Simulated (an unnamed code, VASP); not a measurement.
## One calculation of Pb4F, two programs

```
Pb F
1.0
     4.28182    0.00000    0.00000
     0.00000    4.28182    0.00000
     0.00000    0.00000    6.05541
Pb F
4 1
Direct
  0.50000 0.00000 0.25000
  0.00000 0.50000 0.75000
  0.50000 0.00000 0.75000
  0.00000 0.50000 0.25000
  0.00000 0.00000 0.00000
```

Change from the starting cell: ordered vacancies on the anion sites of antifluorite (P4/mmm, No. 123).

Alike in both runs: task relaxation of cell and atoms; functional PBE; k mesh 4 × 4 × 4; occupations gaussian, width 0.1 eV; no spin polarisation.

```csv
,VASP,unnamed code
version,VASP 6.6.1,unnamed code
potentials or method,"VASP PAW PBE potentials, release 64 (Pb_d, F), cutoff 600 eV","scalar-relativistic, plane waves, PAW"
valence electrons in the cell,63,63
```

VASP gave:

```
gap on the k mesh at the Fermi level, each at its own relaxed structure (eV) : none
relaxed volume (Å³/atom)                                                     : 29.19
relaxed cell length with the largest relative difference (Å)                 : 6.460
```

**Question.** Estimate the unnamed code's values.

**Answer.** gap on the k mesh at the Fermi level, each at its own relaxed structure (eV): none; relaxed volume (Å³/atom): 29.23; relaxed cell length with the largest relative difference (Å): 6.468.

A gap of «none» marks a metal or a gap that the smearing closes.

The k mesh is coarse, so the values compare programs but aren't converged. Spin-orbit coupling is off throughout. Noted on VASP's run: the volume moved by over 15 %.

Cost of the runs:

|  | VASP | unnamed code |
| --- | --- | --- |
| wall time | not given | 52 s |
| run on | 1 core | 1 thread |
| processor | AMD EPYC 7R43 (Zen 3) | Intel Xeon Platinum 8488C (Sapphire Rapids) |
| launch command | `mpirun -np 1 vasp_std > vasp.out` | `dft run input.yaml --threads 1 --pin off --max-ram 2048MiB --backend cpu --events-out ev --progress --plain --runs-dir out` |

Each run was timed once on a host shared with other jobs, which can slow it. The unnamed code's time covers its whole relaxation, of 8 steps. The unnamed code was a development build.
